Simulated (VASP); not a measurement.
Input of a VASP 6.6.1 run:

Contents of POSCAR:

```
ZnS
1.0
    1.9036300238      1.0990613067      9.3541347981
   -1.9036300238      1.0990613067      9.3541347981
    0.0000000000     -2.1981226134      9.3541347981
Zn S
3 3
Direct
    0.9999789175      0.9999789175      0.9999789175
    0.2222813884      0.2222813884      0.2222813884
    0.4445836769      0.4445836769      0.4445836769
    0.0796984801      0.0796984801      0.0796984801
    0.5242650269      0.5242650269      0.5242650269
    0.3018280508      0.3018280508      0.3018280508
```

The input INCAR.step1:

```
PREC = Accurate ; ENCUT = 520
ISMEAR = 0 ; SIGMA = 0.05
LREAL = F ; LASPH = T
NELM = 100 ; NBANDS = 36
GGA = PE ; ALGO = Normal
EDIFF = 1E-4 ; LWAVE = T
LCHARG = F
```

File INCAR.step2:

```
PREC = Accurate ; ENCUT = 520
EDIFF = 1E-6 ; ISMEAR = 0
SIGMA = 0.05 ; LREAL = F
LASPH = T ; NELM = 100
ALGO = Normal ; ISIF = 2
LWAVE = F ; LCHARG = F
METAGGA = R2SCAN ; LMIXTAU = T
NBANDS = 36 ; ISTART = 1
```

Contents of KPOINTS:

```
regular mesh
0
Gamma
  6 6 6
```

Potentials or basis: VASP PAW PBE potentials, release 64 (Zn, S).

Command:

```console
$ cat potpaw_PBE.64/Zn/POTCAR potpaw_PBE.64/S/POTCAR > POTCAR
$ cp INCAR.step1 INCAR
$ mpirun -np 1 vasp_std > vasp.out
$ cp INCAR.step2 INCAR
$ mpirun -np 1 vasp_std > vasp.out
```

Task: Estimate the largest force.

Result: 0.764 eV/Å.

Task: Estimate the pressure.

Result: 0.5 GPa.

Stress tensor (GPa, compression positive):
```
-1.24  0.00  0.00
 0.00 -1.24  0.00
 0.00  0.00  3.84
```

Caveat: the cell differs from its parent crystal (all S atoms moved -0.100 Å, as atom 4 along Cartesian [0 0 1]); the stress differs along the axes, from -1 to 4 GPa; the PAW data sets were made with another functional, which shifts forces and pressure a little.

Timing: the r2SCAN single point behind this (6 atoms in its input) took 27 min of wall time on one MPI rank of Intel Xeon 6975P-C (Granite Rapids). The host was shared with other jobs.
